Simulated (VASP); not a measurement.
# SrCoSi in VASP: single point with PBE

Aim: the single point of SrCoSi with PBE.

Everything below comes from runs of VASP 6.6.1. Logs are shortened: lines on timing, memory, paths and dates and some standing lists are left out, and cuts for length are marked.

**1. The cell of the first run**

The cell holds a sheet with vacuum, 3 atoms: a = 4.652 Å, b = 4.652 Å, c = 20.000 Å, α = 90.00°, β = 90.00°, γ = 120.00°.

**2. Single point, PBE, collinear spin, ferromagnetic start**

INCAR

```
SYSTEM = SrCoSi
  PREC = Accurate
  ENCUT = 520
  EDIFF = 1E-7
  ISMEAR = 0
  SIGMA = 0.1
  LREAL = .FALSE.
  LASPH = .TRUE.
  NELM = 150
  ALGO = Fast
  ISIF = 2
  LWAVE = .FALSE.
  LCHARG = .TRUE.
  ISPIN = 2
  MAGMOM = 0 3 0
  LORBIT = 11
  LMAXMIX = 4
  LDIPOL = .TRUE.
  IDIPOL = 3
  DIPOL = 0.5 0.5 0.501
  GGA = PE
  LELF = .TRUE.
  LVHAR = .TRUE.
  LVACPOTAV = .TRUE.
  NBANDS = 22
```

KPOINTS

```
regular mesh
0
G
  6 6 1
  0 0 0
```

POSCAR

```
SrCoSi
1.0
    4.6518790100      0.0000000000      0.0000000000
   -2.3259395000      4.0286448200      0.0000000000
    0.0000000000      0.0000000000     20.0000000000
Sr Co Si
1 1 1
Direct
    0.0000000000      0.0000000000      0.5018540000
    0.0000000000      0.0000000000      0.3510151500
    0.0000000000      0.0000000000      0.6489848500
```

Potentials or basis: VASP PAW PBE potentials, release 64 (Sr_sv, Co, Si).

Run with:

```console
> cat potpaw_PBE.64/Sr_sv/POTCAR potpaw_PBE.64/Co/POTCAR potpaw_PBE.64/Si/POTCAR > POTCAR
> mpirun -np 1 vasp_std > vasp.out
```

OUTCAR:

```text
SYSTEM = SrCoSi
   PREC = Accurate
   ENCUT = 520
   EDIFF = 1E-7
   ISMEAR = 0
   LREAL = .FALSE.
   LASPH = .TRUE.
   NELM = 150
   ISIF = 2
   ISPIN = 2
   LORBIT = 11
   GGA = PE

 ion  position               nearest neighbor table
   1  0.000  0.000  0.502-   3 2.94   2 3.02
   2  0.000  0.000  0.351-   1 3.02
   3  0.000  0.000  0.649-   1 2.94

  LATTYP: Found a hexagonal cell.
 ALAT       =     4.6518790100
 C/A-ratio  =     4.2993379572

  Lattice vectors:

 A1 = (   4.6518790100,   0.0000000000,   0.0000000000)
 A2 = (  -2.3259395000,   4.0286448200,   0.0000000000)
 A3 = (   0.0000000000,   0.0000000000,  20.0000000000)

Analysis of symmetry for initial positions (statically):
=====================================================================
 Subroutine PRICEL returns:
 Original cell was already a primitive cell.

 Routine SETGRP: Setting up the symmetry group for a
 hexagonal supercell.

 Subroutine GETGRP returns: Found 12 space group operations
 (whereof 12 operations were pure point group operations)
 out of a pool of 24 trial point group operations.

The static configuration has the point symmetry C_6v.

Analysis of symmetry for dynamics (positions and initial velocities):
=====================================================================
 Subroutine PRICEL returns:
 Original cell was already a primitive cell.

 Routine SETGRP: Setting up the symmetry group for a
 hexagonal supercell.

 Subroutine GETGRP returns: Found 12 space group operations
 (whereof 12 operations were pure point group operations)
 out of a pool of 24 trial point group operations.

The dynamic configuration has the point symmetry C_6v.

Analysis of structural, dynamic, and magnetic symmetry:
=====================================================================
 Subroutine PRICEL returns:
 Original cell was already a primitive cell.

 Routine SETGRP: Setting up the symmetry group for a
 hexagonal supercell.

 Subroutine GETGRP returns: Found 12 space group operations
 (whereof 12 operations were pure point group operations)
 out of a pool of 24 trial point group operations.

The overall configuration has the point symmetry C_6v.

 Subroutine INISYM returns: Found 12 space group operations
 (whereof 12 operations are pure point group operations),
[... 104 lines left out ...]
   LORBIT       =     11    0 simple, 1 ext, 2 COOP (PROOUT), +10 PAW based schemes
   GGA     = PE    functional components
   LHFCALC =     F    Hartree Fock is set to
   AEXX    =    0.0000 exact exchange contribution
   IVDW    =     0    specifies the selected vdW correction
   LEPSILON=     F    determine dielectric tensor
   LRPA    =     F    only Hartree local field effects (RPA)
 spin polarized calculation
 RMM-DIIS sequential band-by-band and
 Gauss-broadening in eV      SIGMA  =   0.10
  energy-cutoff  :      520.00
  volume of cell :      374.82
 maximum number of plane-waves:     10115
 NGX is ok and might be reduce to    36
   NGX = 17   NGY = 17   NGZ = 75

 dipolmoment           0.000000      0.000000     -0.005676 electrons x Angstroem

 number of electron      22.9999997 magnetization       2.2413184

 dipolmoment           0.000000      0.000000      0.101776 electrons x Angstroem

 Free energy of the ion-electron system (eV)
  ---------------------------------------------------
  ext. energy  EPLUGINS =         0.00000000
  ---------------------------------------------------
  free energy    TOTEN  =        -6.40439395 eV

  energy without entropy =       -6.33873700  energy(sigma->0) =       -6.37156548

 E-fermi :  -2.4362     XC(G=0):  -3.4099

 val. band max:       -2.4417571281   @ k =   0.1667   0.0000   0.0000
 cond. band min:      -2.4312281361   @ k =   0.3333   0.1667   0.0000
 fundamental gap:      0.0105289920
 Fermi energy:        -2.4361973359

 spin component 1

 k-point     1 :       0.0000    0.0000    0.0000
  band No.  band energies     occupation
      1     -38.9258      1.00000
      2     -20.9598      1.00000
      3     -20.9598      1.00000
      4     -20.8073      1.00000
      5      -9.1552      1.00000
      6      -5.1073      1.00000
[... 164 lines left out ...]
     21       1.3805      0.00000
     22       1.3805      0.00000
 Fermi energy:        -2.4361973359

 spin component 2

 k-point     1 :       0.0000    0.0000    0.0000
  band No.  band energies     occupation
      1     -38.9474      1.00000
      2     -20.9851      1.00000
      3     -20.9851      1.00000
      4     -20.8485      1.00000
      5      -9.1131      1.00000
      6      -4.8604      1.00000
[... 164 lines left out ...]
     21       1.5347      0.00000
     22       1.5347      0.00000

------------------------ aborting loop because EDIFF is reached ----------------------------------------

  FORCE on cell =-STRESS in cart. coord.  units (eV):
  Direction    XX          YY          ZZ          XY          YZ          ZX
  --------------------------------------------------------------------------------------
  -------------------------------------------------------------------------------------
  Total       -2.9220425     -2.9220417      0.2095894     -0.0000000      0.0000000     -0.0000000
  in kB      -12.4904972    -12.4904936      0.8959062     -0.0000000      0.0000000     -0.0000000
  external PRESSURE =      -8.0283615 kB  Pullay stress =       0.0000000 kB

 VOLUME and BASIS-vectors are now :
 -----------------------------------------------------------------------------
  energy-cutoff  :      520.00
  volume of cell :      374.82
      direct lattice vectors                 reciprocal lattice vectors
     4.651879010  0.000000000  0.000000000     0.214966898  0.124111214  0.000000000
    -2.325939500  4.028644820  0.000000000     0.000000000  0.248222428  0.000000000
     0.000000000  0.000000000 20.000000000     0.000000000  0.000000000  0.050000000

 POSITION                                       TOTAL-FORCE (eV/Angst)
 -----------------------------------------------------------------------------------
      0.00000      0.00000     10.03708         0.000000     -0.000000     -0.573335
      0.00000      0.00000      7.02030         0.000000      0.000000      0.247628
      0.00000      0.00000     12.97970        -0.000000     -0.000000      0.325707
 -----------------------------------------------------------------------------------
    total drift:                               -0.000000     -0.000000      0.000341

  FREE ENERGIE OF THE ION-ELECTRON SYSTEM (eV)
  ---------------------------------------------------
  free  energy   TOTEN  =        -6.4043939480 eV

  energy  without entropy=       -6.3387370038  energy(sigma->0) =       -6.37156548

 vacuum level on the upper side and lower side of the slab         2.540         1.557

 total charge

# of ion       s       p       d       tot
------------------------------------------
    1        2.055   5.719   0.172   7.945
    2        0.470   0.021   7.183   7.675
    3        0.937   0.566   0.000   1.503
--------------------------------------------------
tot          3.462   6.306   7.355  17.123

 magnetization (x)

# of ion       s       p       d       tot
------------------------------------------
    1       -0.003   0.001  -0.033  -0.034
    2        0.086  -0.003   2.109   2.192
    3        0.000   0.018   0.000   0.018
--------------------------------------------------
tot          0.083   0.017   2.076   2.176
```

stdout:

```text
POSCAR found type information on POSCAR SrCoSi
 POSCAR found :  3 types and       3 ions
 scaLAPACK will be used
 LDA part: xc-table for (Slater+PW92), standard interpolation
 POSCAR, INCAR and KPOINTS ok, starting setup
 FFT: planning ... GRIDC
[... 16 lines left out ...]
|           W    W  A    A  R    R  N    N  II  N    N   GGGG   !!!           |
|                                                                             |
|     Did not find any points to average over, which means that no vacuum     |
|     field-free region was found. Please increase the size of  your cell     |
|     in the dimension of the dipole correction to obtain accurate            |
|     workfunction values.                                                    |
|                                                                             |
 -----------------------------------------------------------------------------
```

Run time: 5.5 min. Hardware: 1 thread of Intel Xeon 6975P-C (Granite Rapids), shared host; peak memory 0.67 GiB.

Results:

| Property | Result |
| --- | --- |
| Free energy | -6.4044 eV |
| Largest force | 0.573 eV/Å |
| Net moment | 2.24 μB per cell |
| Site moments | Sr -0.03; Co +2.19; Si +0.02 μB |
| Valence electrons inside the program's atomic spheres | Sr 7.95; Co 7.67; Si 1.50 |

Forces in eV/Å, atoms in the order of the input:
```
Sr   0.000  0.000 -0.573
Co   0.000  0.000  0.248
Si   0.000  0.000  0.326
```
